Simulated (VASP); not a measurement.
Wanted: the native input for a VASP 6.6.1 run.

- Task: single point
- Functional: r2SCAN
- Potentials or basis: VASP PAW PBE potentials, release 64 (Cu)
- Cutoff: 660 eV
- k mesh: 20 × 20 × 20
- Occupations: gaussian, width 0.1 eV
- Spin: no spin polarisation
- Dipole correction: no
- Further INCAR settings: ALGO = Normal; EDIFF = 1e-06; NBANDS = 12

Crystal: Cu.

```
CELL_PARAMETERS angstrom
-1.41569 1.41569 1.41569
1.41569 -1.41569 1.41569
1.41569 1.41569 -1.41569
ATOMIC_POSITIONS crystal
Cu 0.00000 0.00000 0.00000
```

This isn't the form of Cu at room conditions, which is fcc.

One way to write it, as run:

POSCAR

```
Cu
1.0
   -1.4156893689      1.4156893689      1.4156893689
    1.4156893689     -1.4156893689      1.4156893689
    1.4156893689      1.4156893689     -1.4156893689
Cu
1
Direct
    0.0000000000      0.0000000000      0.0000000000
```

INCAR.step1

```
  PREC = Accurate
  ENCUT = 660
  ISMEAR = 0
  SIGMA = 0.1
  LREAL = F
  LASPH = T
  NELM = 120
  NBANDS = 12
  GGA = PE
  ALGO = Normal
  EDIFF = 1E-5
  LWAVE = T
  LCHARG = F
  GGA_COMPAT = F
```

INCAR.step2

```
  PREC = Accurate
  ENCUT = 660
  EDIFF = 1E-6
  ISMEAR = 0
  SIGMA = 0.1
  LREAL = F
  LASPH = T
  NELM = 120
  ALGO = Normal
  ISIF = 2
  LWAVE = F
  LCHARG = F
  METAGGA = R2SCAN
  LMIXTAU = T
  NBANDS = 12
  ISTART = 1
  GGA_COMPAT = F
```

KPOINTS

```
Automatic mesh
0
Gamma
  20 20 20
```

Potentials or basis: VASP PAW PBE potentials, release 64 (Cu).

The run is started by

```bash
$ cat potpaw_PBE.64/Cu/POTCAR > POTCAR
$ cp INCAR.step1 INCAR
$ mpirun -np 1 vasp_std > vasp.out
$ cp INCAR.step2 INCAR
$ mpirun -np 1 vasp_std > vasp.out
```

Results of the run:

The pressure is 2.4 GPa and the band gap on the k mesh is zero (an odd number of electrons rules out a gap without spin polarisation).

Caveat: the PAW data sets were made with another functional, which shifts forces and pressure a little.

Wall time 2.5 min on 1 thread of Intel(R) Xeon(R) Processor (Emerald Rapids), on a shared host, peak memory 0.18 GiB.
